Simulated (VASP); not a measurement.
Wanted: the native input for a VASP 6.6.1 run.

```
Task                   : single point
Functional             : PBE
Potentials or basis    : VASP PAW PBE potentials, release 64 (Mg, O)
Cutoff                 : 520 eV
k mesh                 : 12 × 12 × 1
Occupations            : gaussian, width 0.05 eV
Spin                   : no spin polarisation
Dipole correction      : yes
Further INCAR settings : ALGO = Normal; EDIFF = 1e-06; NBANDS = 26; NELMDL = -8
```

The structure of MgO lies in POSCAR:

```
MgO
1.0
    3.0083412143      0.0000000000      0.0000000000
    0.0000000000      3.0083412143      0.0000000000
    0.0000000000      0.0000000000     27.2835553594
Mg O
4 4
Direct
    0.0000000000      0.0000000000      0.2054424356
    0.5000000000      0.5000000000      0.2823332918
    1.0000000000      1.0000000000      0.3606335603
    0.5000000000      0.5000000000      0.4377853164
    0.5000000000      0.5000000000      0.2036386164
    0.0000000000      1.0000000000      0.2826664302
    0.5000000000      0.5000000000      0.3603600154
    0.0000000000      1.0000000000      0.4392240565
```

These files were run (other wordings do the same):

INCAR

```
SYSTEM = MgO
PREC = Accurate
ENCUT = 520
EDIFF = 1E-6
ISMEAR = 0
SIGMA = 0.05
LREAL = .False.
LASPH = .True.
NELM = 120
ALGO = Normal
ISIF = 2
LWAVE = .False.
LCHARG = .False.
LDIPOL = .True.
IDIPOL = 3
DIPOL = 0.5 0.5 0.322
GGA = PE
NBANDS = 26
GGA_COMPAT = .False.
NELMDL = -8
```

KPOINTS

```
regular mesh
0
Gamma
  12 12 1
  0 0 0
```

Potentials or basis: VASP PAW PBE potentials, release 64 (Mg, O).

Launch:

```console
$ cat potpaw_PBE.64/Mg/POTCAR potpaw_PBE.64/O/POTCAR > POTCAR
$ mpirun -np 1 vasp_std > vasp.out
```

Results of the run:

| Quantity | Value |
| --- | --- |
| Largest force | 0.125 eV/Å |
| Band gap on the k mesh | 3.47 eV |

Wall time 4.4 min on 1 thread of Intel(R) Xeon(R) Processor (Emerald Rapids), with other jobs on the host, peak memory 0.43 GiB.
